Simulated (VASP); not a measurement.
Here is a VASP 6.6.1 calculation.

INCAR

```
SYSTEM = MnAu
PREC = Accurate
ENCUT = 500
EDIFF = 1E-6
ISMEAR = -1
SIGMA = 0.1
LREAL = .FALSE.
LASPH = .TRUE.
NELM = 200
ALGO = Normal
ISIF = 2
LWAVE = .FALSE.
LCHARG = .TRUE.
ISPIN = 2
MAGMOM = 4 0
LORBIT = 11
LMAXMIX = 4
GGA = CA
LELF = .TRUE.
LVHAR = .TRUE.
NBANDS = 23
GGA_COMPAT = .FALSE.
```

Contents of KPOINTS:

```
Automatic mesh
0
G
  8 8 8
  0 0 0
```

File POSCAR:

```
MnAu
1.0
    3.2715628208      0.0000000000      0.0000000000
    0.0000000000      3.2715628208      0.0000000000
    0.0000000000      0.0000000000      3.1443698500
Mn Au
1 1
Direct
    0.5000000000      0.5000000000      0.5000000000
    0.0000000000      0.0000000000      0.0000000000
```

Potentials or basis: VASP PAW LDA potentials, release 64 (Mn_pv, Au).

Launch:

```bash
$ cat potpaw_LDA.64/Mn_pv/POTCAR potpaw_LDA.64/Au/POTCAR > POTCAR
$ mpirun -np 1 vasp_std > vasp.out
```

(1) Predict the net moment.

(2) Predict the pressure.

(3) Estimate the band gap on the k mesh.

Results:

(1) 3.97 μB per cell.

(2) -13.6 GPa.

(3) zero (filled and empty bands overlap).

Caveat: the cell stands under tension; spin-orbit coupling is left out, which moves the levels of the heavy elements.

Run time: the LDA single point behind this (2 atoms in its input) took 82 s of wall time on one MPI rank of Intel Xeon 8481C. The host was shared, so the time is rough.
